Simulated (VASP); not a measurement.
# MgZnTe2: single point with HSE06

Crystal: MgZnTe2.

```
CELL_PARAMETERS angstrom
2.21888 1.28107 7.30485
-2.21888 1.28107 7.30485
0.00000 -2.56214 7.30485
ATOMIC_POSITIONS crystal
Mg 0.99952 0.99952 0.99952
Zn 0.49993 0.49993 0.49993
Te 0.37896 0.37896 0.37896
Te 0.87159 0.87159 0.87159
```

* Program: VASP 6.6.1
* Task: single point
* Functional: HSE06
* Potentials or basis: VASP PAW PBE potentials, release 64 (Mg, Zn, Te)
* Cutoff: 520 eV
* k mesh: 2 × 2 × 2
* Occupations: gaussian, width 0.01 eV
* Spin: no spin polarisation
* Dipole correction: no
* Grid for exact exchange (PRECFOCK): Normal
* Further INCAR settings: ALGO = Normal; EDIFF = 1e-06; NBANDS = 21
* Share of exact exchange: 0.25
* Screening parameter: 0.2079 1/Å

| Item | Value |
| --- | --- |
| Pressure | 2.1 GPa |
| Largest force | 0.215 eV/Å |
| Band gap on the k mesh | 2.30 eV |

Forces on the atoms (eV/Å):
```
Mg   0.000  0.000 -0.044
Zn   0.000  0.000 -0.173
Te   0.000  0.000  0.003
Te   0.000  0.000  0.215
```

Stress tensor (GPa, compression positive):
```
 3.56  0.00  0.00
 0.00  3.56  0.00
 0.00  0.00 -0.89
```

Levels at points of the mesh, in eV from the valence-band top:
| k point | band 9 | band 10 | band 11 | band 12 | band 13 | band 14 | band 15 | band 16 | band 17 | band 18 |
| --- | --- | --- | --- | --- | --- | --- | --- | --- | --- | --- |
| (0.00, 0.00, 0.00) | -0.77 | -0.77 | -0.06 | -0.06 | 0.00 | 2.30 | 3.76 | 5.74 | 5.74 | 5.79 |
| (0.50, 0.00, 0.00) | -3.49 | -2.20 | -1.88 | -1.50 | -1.14 | 3.84 | 4.35 | 5.81 | 6.02 | 6.89 |
| (0.50, 0.50, 0.00) | -3.90 | -1.81 | -1.75 | -0.72 | -0.68 | 3.01 | 3.32 | 4.08 | 6.14 | 6.15 |
| (0.50, 0.50, 0.50) | -2.23 | -0.61 | -0.61 | -0.28 | -0.28 | 3.02 | 4.40 | 6.13 | 6.13 | 6.36 |

It took 17 min on 1 thread of Intel Xeon 8259CL, with other jobs on the host, peak memory 0.65 GiB.

Caveat: the k points lie up to 0.83 Å⁻¹ apart; the PAW data sets were made with another functional, which shifts forces and pressure a little; spin-orbit coupling is left out, which moves the levels of the heavy elements.
